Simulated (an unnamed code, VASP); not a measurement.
Two plane-wave programs on Sc

INCAR

```
PREC = Accurate
ENCUT = 520
EDIFF = 1E-6
ISMEAR = 0
SIGMA = 0.15
LREAL = False
LASPH = True
NELM = 60
ALGO = Fast
ISIF = 2
LWAVE = False
LCHARG = True
GGA = PE
LELF = True
LVHAR = True
NBANDS = 18
```

KPOINTS

```
regular mesh
0
Gamma
  18 18 10
```

POSCAR

```
Sc
1.0
    3.3087978973      0.0000000000      0.0000000000
   -1.6543989486      2.8655030350      0.0000000000
    0.0000000000      0.0000000000      5.2680000000
Sc
2
Direct
    0.4118535782      0.8237071564      0.2500000000
    0.6666666667      0.3333333333      0.7500000000
```

Input for the unnamed code:

```yaml
crystal:
  lattice:
    - [3.3087978973, 0.0, 0.0]
    - [-1.6543989486, 2.865503035, 0.0]
    - [0.0, 0.0, 5.268]
  atoms:
    - { symbol: Sc, position: [0.4118535782, 0.8237071564, 0.25] }
    - { symbol: Sc, position: [0.6666666667, 0.3333333333, 0.75] }
basis:
  ecutwfc: 420
kpoints:
  mp_grid: { grid: [18, 18, 10] }
hamiltonian:
  xc: pbe
scf:
  occupations: { method: gaussian, width: 0.15 }
output:
  forces: true
  stress: true
  eigenvalues: true
```

Alike in both runs: task single point; functional PBE; k mesh 18 × 18 × 10; occupations gaussian, width 0.15 eV; no spin polarisation.

|  | VASP | unnamed code |
| --- | --- | --- |
| version | VASP 6.6.1 | unnamed code |
| potentials or method | VASP PAW PBE potentials, release 64 (Sc_sv) | scalar-relativistic, plane waves, PAW |
| plane-wave cutoff (eV) | 520 | 420 |
| valence electrons in the cell | 22 | 22 |

|  | VASP | unnamed code | unnamed code less VASP |
| --- | --- | --- | --- |
| gap on the k mesh at the Fermi level (eV) | none | none | - |
| pressure (GPa) | -0.6 | -0.6 | -0.01 |
| traceless stress, the component that is largest in VASP (GPa) | -2.04 | -2.04 | +0.006 |
| rms of the force components (eV/Å) | 0.377 | 0.377 | -0.0002 |

Atom by atom the forces differ by 0.000 eV/Å (rms over components). A gap of «none» marks a metal or a gap that the smearing closes. With one functional, cell and mesh, what is left measures potentials, basis and numerics.

Time and hardware:

|  | unnamed code | VASP |
| --- | --- | --- |
| wall time | 18 s | not given |
| run on | 1 thread | 1 core |
| processor | Arm Neoverse V1 | Intel Xeon 6975P-C (Granite Rapids) |
| launch command | `dft run input.yaml --threads 1 --pin off --max-ram 2560MiB --backend cpu --events-out ev --progress --plain --runs-dir out` | `mpirun -np 1 vasp_std > vasp.out` |

Each time is that of a single run on a host shared with other jobs, which can slow it. A time includes anything else that the run computed. The unnamed code was a development build. These times show the scale of the cost.
